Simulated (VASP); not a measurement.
Set up this calculation in VASP 6.6.1, as the native input.

| Quantity | Value |
| --- | --- |
| Task | single point |
| Functional | PBE |
| Potentials or basis | VASP PAW PBE potentials, release 64 (Be, Cl) |
| Cutoff | 600 eV |
| k mesh | 4 × 4 × 4 |
| Occupations | gaussian, width 0.2 eV |
| Spin | no spin polarisation |
| Dipole correction | no |
| Further INCAR settings | ALGO = Normal; EDIFF = 1e-06; NBANDS = 23 |

The structure of Be3Cl lies in POSCAR:

```
Be3Cl
1.0
    4.6063191580      0.0000000000      0.0000000000
    0.0000000000      4.6063191580      0.0000000000
    0.0000000000      0.0000000000      4.6063191580
Be Cl
6 2
Direct
    0.2500000000      0.0000000000      0.5000000000
    0.5000000000      0.7500000000      0.0000000000
    0.7500000000      0.0000000000      0.5000000000
    0.5000000000      0.2500000000      0.0000000000
    0.0000000000      0.5000000000      0.7500000000
    0.0000000000      0.5000000000      0.2500000000
    0.0000000000      0.0000000000      0.0000000000
    0.5000000000      0.5000000000      0.5000000000
```

The cell was generated, and may not be a known phase.

The input as run:

INCAR

```
SYSTEM = Be3Cl
ALGO = Normal
EDIFF = 1E-6
ENCUT = 600
GGA = PE
GGA_COMPAT = .False.
ISIF = 2
ISMEAR = 0
LASPH = .True.
LCHARG = .False.
LREAL = .False.
LWAVE = .False.
NBANDS = 23
NELM = 120
PREC = Accurate
SIGMA = 0.2
```

KPOINTS

```
k-points
0
Gamma
  4 4 4
  0 0 0
```

Potentials or basis: VASP PAW PBE potentials, release 64 (Be, Cl).

The run is started by

```console
$ cat potpaw_PBE.64/Be/POTCAR potpaw_PBE.64/Cl/POTCAR > POTCAR
$ mpirun -np 1 vasp_std > vasp.out
```

Results of the run:

```yaml
Pressure: -0.5 GPa
Band_gap_on_the_k_mesh: zero (bands 13 and 14 overlap by 1.47 eV)
```

It took 23 s on 1 thread of Intel(R) Xeon(R) Processor (Emerald Rapids), on a shared host, peak memory 0.24 GiB.
